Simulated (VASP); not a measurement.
# MoSeS in VASP: single point with PBEsol+D3(BJ)

Aim: the single point of MoSeS with PBEsol+D3(BJ).

Program: VASP 6.6.1. These are calculated values, not measurements. Logs are shortened: lines on timing, memory, paths and dates and some standing lists are left out, and cuts for length are marked.

**1. The cell of the first run**

The cell holds a slab with vacuum, 3 atoms: a = 3.176 Å, b = 3.176 Å, c = 25.030 Å, α = 90.00°, β = 90.00°, γ = 120.00°.

**2. Single point, PBEsol+D3(BJ)**

Contents of INCAR:

```
SYSTEM = MoSeS
  PREC = Accurate
  ENCUT = 400
  EDIFF = 1E-6
  ISMEAR = 0
  SIGMA = 0.04
  LREAL = .False.
  LASPH = .True.
  NELM = 120
  ALGO = Normal
  ISIF = 2
  LWAVE = .False.
  LCHARG = .False.
  LDIPOL = .True.
  IDIPOL = 3
  DIPOL = 0.5 0.5 0.639
  GGA = PS
  IVDW = 12
  NBANDS = 20
  GGA_COMPAT = .False.
  NELMDL = -8
```

Contents of KPOINTS:

```
regular mesh
0
Gamma
  12 12 1
  0 0 0
```

Contents of POSCAR:

```
MoSeS
1.0
    3.1756135791      0.0000000000      0.0000000000
   -1.5878067895      2.7501620321      0.0000000000
    0.0000000000      0.0000000000     25.0302564754
S Mo Se
1 1 1
Direct
    0.6666666667      0.3333333333      0.5746504578
    0.0000000000      1.0000000000      0.6373148290
    0.6666666667      0.3333333333      0.7054505961
```

Potentials or basis: VASP PAW PBE potentials, release 64 (S, Mo_sv, Se).

Run with:

```console
> cat potpaw_PBE.64/S/POTCAR potpaw_PBE.64/Mo_sv/POTCAR potpaw_PBE.64/Se/POTCAR > POTCAR
> mpirun -np 1 vasp_std > vasp.out
```

OUTCAR:

```text
SYSTEM = MoSeS
   PREC = Accurate
   ENCUT = 400
   EDIFF = 1E-6
   ISMEAR = 0
   LREAL = .False.
   LASPH = .True.
   NELM = 120
   ISIF = 2
   GGA = PS
   IVDW = 12
   NELMDL = -8
 IVDW          = 12

 ion  position               nearest neighbor table
   1  0.667  0.333  0.575-   2 2.41   2 2.41   2 2.41
   2  0.000  0.000  0.637-   1 2.41   1 2.41   1 2.41   3 2.50   3 2.50   3 2.50
   3  0.667  0.333  0.705-   2 2.50   2 2.50   2 2.50

  LATTYP: Found a hexagonal cell.
 ALAT       =     3.1756135791
 C/A-ratio  =     7.8820221201

  Lattice vectors:

 A1 = (   3.1756135791,   0.0000000000,   0.0000000000)
 A2 = (  -1.5878067895,   2.7501620321,   0.0000000000)
 A3 = (   0.0000000000,   0.0000000000,  25.0302564754)

Analysis of symmetry for initial positions (statically):
=====================================================================
 Subroutine PRICEL returns:
 Original cell was already a primitive cell.

 Routine SETGRP: Setting up the symmetry group for a
 hexagonal supercell.

 Subroutine GETGRP returns: Found  6 space group operations
 (whereof  6 operations were pure point group operations)
 out of a pool of 24 trial point group operations.

The static configuration has the point symmetry C_3v.

Analysis of symmetry for dynamics (positions and initial velocities):
=====================================================================
 Subroutine PRICEL returns:
 Original cell was already a primitive cell.

 Routine SETGRP: Setting up the symmetry group for a
 hexagonal supercell.

 Subroutine GETGRP returns: Found  6 space group operations
 (whereof  6 operations were pure point group operations)
 out of a pool of 24 trial point group operations.

The dynamic configuration has the point symmetry C_3v.

 Subroutine INISYM returns: Found  6 space group operations
 (whereof  6 operations are pure point group operations),
 and found     1 'primitive' translations

----------------------------------------------------------------------------------------

                                     Primitive cell

  volume of cell :     218.6005

  direct lattice vectors                    reciprocal lattice vectors
     3.175613579  0.000000000  0.000000000     0.314899775  0.181807470  0.000000000
    -1.587806790  2.750162032  0.000000000     0.000000000  0.363614939  0.000000000
     0.000000000  0.000000000 25.030256475     0.000000000  0.000000000  0.039951648

  length of vectors
     3.175613579  3.175613579 25.030256475     0.363614939  0.363614939  0.039951648

  position of ions in fractional coordinates (direct lattice)
     0.666666667  0.333333333  0.574650458
     0.000000000  0.000000000  0.637314829
     0.666666667  0.333333333  0.705450596

  ion indices of the primitive-cell ions
   primitive index   ion index
                 1           1
                 2           2
                 3           3

----------------------------------------------------------------------------------------

 KPOINTS: regular mesh

Automatic generation of k-mesh.
 Grid dimensions read from file:
 generate k-points for:   12   12    1

 Generating k-lattice:

  Cartesian coordinates                     Fractional coordinates (reciprocal lattice)
     0.026241648  0.015150622  0.000000000     0.083333333  0.000000000  0.000000000
     0.000000000  0.030301245  0.000000000     0.000000000  0.083333333  0.000000000
     0.000000000  0.000000000  0.039951648     0.000000000  0.000000000  1.000000000

  Length of vectors
     0.030301245  0.030301245  0.039951648

  Shift w.r.t. Gamma in fractional coordinates (k-lattice)
     0.000000000  0.000000000  0.000000000

 Subroutine IBZKPT returns following result:
 ===========================================

 Found     19 irreducible k-points:

 Following reciprocal coordinates:
            Coordinates               Weight
  0.000000  0.000000  0.000000      1.000000
  0.083333 -0.000000  0.000000      6.000000
  0.166667 -0.000000  0.000000      6.000000
  0.250000 -0.000000  0.000000      6.000000
  0.333333  0.000000  0.000000      6.000000
  0.416667 -0.000000  0.000000      6.000000
[... 11 lines left out ...]
  0.333333  0.250000  0.000000     12.000000
  0.333333  0.333333  0.000000      2.000000
   k-points           NKPTS =     19   k-points in BZ     NKDIM =     19   number of bands    NBANDS=     20
   number of dos      NEDOS =    301   number of ions     NIONS =      3
   total plane-waves  NPLWV =  96768
   dimension x,y,z NGX =    24 NGY =   24 NGZ =  168
   dimension x,y,z NGXF=    48 NGYF=   48 NGZF=  336
   ions per type =               1   1   1
   NGX,Y,Z   is equivalent  to a cutoff of  12.56, 12.56, 11.16 a.u.
   NGXF,Y,Z  is equivalent  to a cutoff of  25.13, 25.13, 22.32 a.u.
 SYSTEM =  MoSeS
   PREC   = accura    normal or accurate (medium, high low for compatibility)
   ISTART =      0    job   : 0-new  1-cont  2-samecut
   ICHARG =      2    charge: 1-file 2-atom 10-const
   ISPIN  =      1    spin polarized calculation?
   LNONCOLLINEAR =      F non collinear calculations
   LSORBIT =      F    spin-orbit coupling
   LASPH  =      T    aspherical Exc in radial PAW
   ENCUT  =  400.0 eV  29.40 Ry    5.42 a.u.   5.18  5.18 40.82*2*pi/ulx,y,z
   NELM   =    120;   NELMIN=  2; NELMDL= -8     # of ELM steps
   EDIFF  = 0.1E-05   stopping-criterion for ELM
   LREAL  =      F    real-space projection
[... 7 lines left out ...]
   TEBEG  =    0.0;   TEEND  =   0.0 temperature during run
   PSTRESS=    0.0 pullay stress
   NELECT =      26.0000    total number of electrons
   NUPDOWN=      -1.0000    fix difference up-down
   EMIN   =  10.00;   EMAX   =-10.00  energy-range for DOS
   EFERMI =   0.00;   METHOD = LEGACY
   ISMEAR =     0;   SIGMA  =   0.04  broadening in eV -4-tet -1-fermi 0-gaus
   EFERMI_NEDOS =   21; number of points for ismear=-14 and -15
   IALGO  =     38    algorithm
   IMIX   =      4    mixing-type and parameters
     AMIX     =   0.40;   BMIX     =  1.00
     AMIX_MAG =   1.60;   BMIX_MAG =  1.00
  volume/ion in A,a.u.               =      72.87       491.73
  Fermi-wavevector in a.u.,A,eV,Ry     =   0.805098  1.521415  8.819067  0.648183
  Thomas-Fermi vector in A             =   1.913279
   LORBIT       =      0    0 simple, 1 ext, 2 COOP (PROOUT), +10 PAW based schemes
   GGA     = PS    functional components
   LHFCALC =     F    Hartree Fock is set to
   AEXX    =    0.0000 exact exchange contribution
   IVDW    =    12    specifies the selected vdW correction
   LEPSILON=     F    determine dielectric tensor
   LRPA    =     F    only Hartree local field effects (RPA)
 non-spin polarized calculation
 Gauss-broadening in eV      SIGMA  =   0.04
  energy-cutoff  :      400.00
  volume of cell :      218.60
 maximum number of plane-waves:      4006
 NGX is ok and might be reduce to    24
   NGX = 11   NGY = 11   NGZ = 81

 dipolmoment           0.000000      0.000000      0.000019 electrons x Angstroem

 number of electron      25.9999999 magnetization

 dipolmoment           0.000000      0.000000     -0.033038 electrons x Angstroem

 Free energy of the ion-electron system (eV)
  ---------------------------------------------------
  ext. energy  EPLUGINS =         0.00000000
  ---------------------------------------------------
  free energy    TOTEN  =       -22.46317472 eV

  energy without entropy =      -22.46317472  energy(sigma->0) =      -22.46317472

 E-fermi :  -2.1496     XC(G=0):  -3.2066

 val. band max:       -2.4876728178   @ k =   0.3333   0.3333   0.0000
 cond. band min:      -0.8266413757   @ k =   0.1667   0.1667   0.0000
 fundamental gap:      1.6610314421
 Fermi energy:        -2.1495638443

 k-point     1 :       0.0000    0.0000    0.0000
  band No.  band energies     occupation
      1     -63.1621      2.00000
      2     -37.3941      2.00000
      3     -37.1152      2.00000
      4     -37.1152      2.00000
      5     -16.9436      2.00000
      6     -15.5903      2.00000
[... 12 lines left out ...]
     19       3.0936      0.00000
     20       3.1299      0.00000

 k-point     2 :       0.0833   -0.0000    0.0000
  band No.  band energies     occupation
      1     -63.1595      2.00000
      2     -37.3888      2.00000
      3     -37.1414      2.00000
      4     -37.1211      2.00000
      5     -16.8365      2.00000
      6     -15.5341      2.00000
[... 12 lines left out ...]
     19       3.2497      0.00000
     20       3.2891      0.00000

 k-point     3 :       0.1667   -0.0000    0.0000
  band No.  band energies     occupation
      1     -63.1524      2.00000
      2     -37.3744      2.00000
      3     -37.2126      2.00000
      4     -37.1374      2.00000
      5     -16.5295      2.00000
      6     -15.3735      2.00000
[... 12 lines left out ...]
     19       3.6561      0.00000
     20       3.7085      0.00000

 k-point     4 :       0.2500   -0.0000    0.0000
  band No.  band energies     occupation
      1     -63.1426      2.00000
      2     -37.3546      2.00000
      3     -37.3089      2.00000
      4     -37.1596      2.00000
      5     -16.0680      2.00000
      6     -15.1341      2.00000
[... 12 lines left out ...]
     19       4.2641      0.00000
     20       4.3672      0.00000

 k-point     5 :       0.3333    0.0000    0.0000
  band No.  band energies     occupation
      1     -63.1328      2.00000
      2     -37.4035      2.00000
      3     -37.3346      2.00000
      4     -37.1817      2.00000
      5     -15.5389      2.00000
      6     -14.8627      2.00000
[... 12 lines left out ...]
     19       4.8958      0.00000
     20       5.1300      0.00000
[... 238 lines left out ...]
      6     -14.4332      2.00000
[... 12 lines left out ...]
     19       6.1544      0.00000
     20       6.5782      0.00000

 k-point    17 :       0.2500    0.2500    0.0000
  band No.  band energies     occupation
      1     -63.1230      2.00000
      2     -37.4264      2.00000
      3     -37.3147      2.00000
      4     -37.2765      2.00000
      5     -14.9470      2.00000
      6     -14.5265      2.00000
[... 12 lines left out ...]
     19       5.5701      0.00000
     20       5.9805      0.00000

 k-point    18 :       0.3333    0.2500    0.0000
  band No.  band energies     occupation
      1     -63.1194      2.00000
      2     -37.4309      2.00000
      3     -37.3147      2.00000
      4     -37.3074      2.00000
      5     -14.7098      2.00000
      6     -14.3752      2.00000
[... 12 lines left out ...]
     19       5.4482      0.00000
     20       6.5365      0.00000

 k-point    19 :       0.3333    0.3333    0.0000
  band No.  band energies     occupation
      1     -63.1181      2.00000
      2     -37.4014      2.00000
      3     -37.3600      2.00000
      4     -37.3047      2.00000
      5     -14.6258      2.00000
      6     -14.3136      2.00000
[... 12 lines left out ...]
     19       4.6168      0.00000
     20       6.9035      0.00000

------------------------ aborting loop because EDIFF is reached ----------------------------------------

 vacuum level on the upper side and lower side of the slab       (xc-potential included)        -0.344         0.324

 Edisp (eV)   -0.80903

 E8    (eV) :    -0.5418

  FORCE on cell =-STRESS in cart. coord.  units (eV):
  Direction    XX          YY          ZZ          XY          YZ          ZX
  --------------------------------------------------------------------------------------
  -------------------------------------------------------------------------------------
  Total      -0.42450    -0.42450    -1.13231    -0.00000     0.00000     0.00000
  in kB      -3.11126    -3.11126    -8.29899    -0.00000     0.00000     0.00000
  external pressure =       -4.84 kB  Pullay stress =        0.00 kB

 VOLUME and BASIS-vectors are now :
 -----------------------------------------------------------------------------
  energy-cutoff  :      400.00
  volume of cell :      218.60
      direct lattice vectors                 reciprocal lattice vectors
     3.175613579  0.000000000  0.000000000     0.314899775  0.181807470  0.000000000
    -1.587806790  2.750162032  0.000000000     0.000000000  0.363614939  0.000000000
     0.000000000  0.000000000 25.030256475     0.000000000  0.000000000  0.039951648

 POSITION                                       TOTAL-FORCE (eV/Angst)
 -----------------------------------------------------------------------------------
      1.58781      0.91672     14.38365         0.000000     -0.000000      0.614087
      0.00000      0.00000     15.95215         0.000000      0.000000     -0.583494
      1.58781      0.91672     17.65761        -0.000000     -0.000000     -0.030593
 -----------------------------------------------------------------------------------
    total drift:                               -0.000000      0.000000      0.000477

  FREE ENERGIE OF THE ION-ELECTRON SYSTEM (eV)
  ---------------------------------------------------
  free  energy   TOTEN  =       -23.2722027038 eV

  energy  without entropy=      -23.2722027038  energy(sigma->0) =      -23.27220270

 vacuum level on the upper side and lower side of the slab         2.749         3.436
```

It took 1.8 min on 1 thread of Intel Xeon 8481C, shared host; peak memory 0.31 GiB.

Results:

| Property | Result |
| --- | --- |
| Free energy | -23.2722 eV |
| Largest force | 0.614 eV/Å |
| Band gap on the k mesh | 1.66 eV (least direct gap 1.83 eV) |
| Dispersion energy per atom | -0.270 eV |

Forces in eV/Å, atoms in the order of the input:
```
S    0.000  0.000  0.614
Mo   0.000  0.000 -0.583
Se   0.000  0.000 -0.031
```

Caveat: the PAW data sets were made with another functional, which shifts forces and pressure a little.
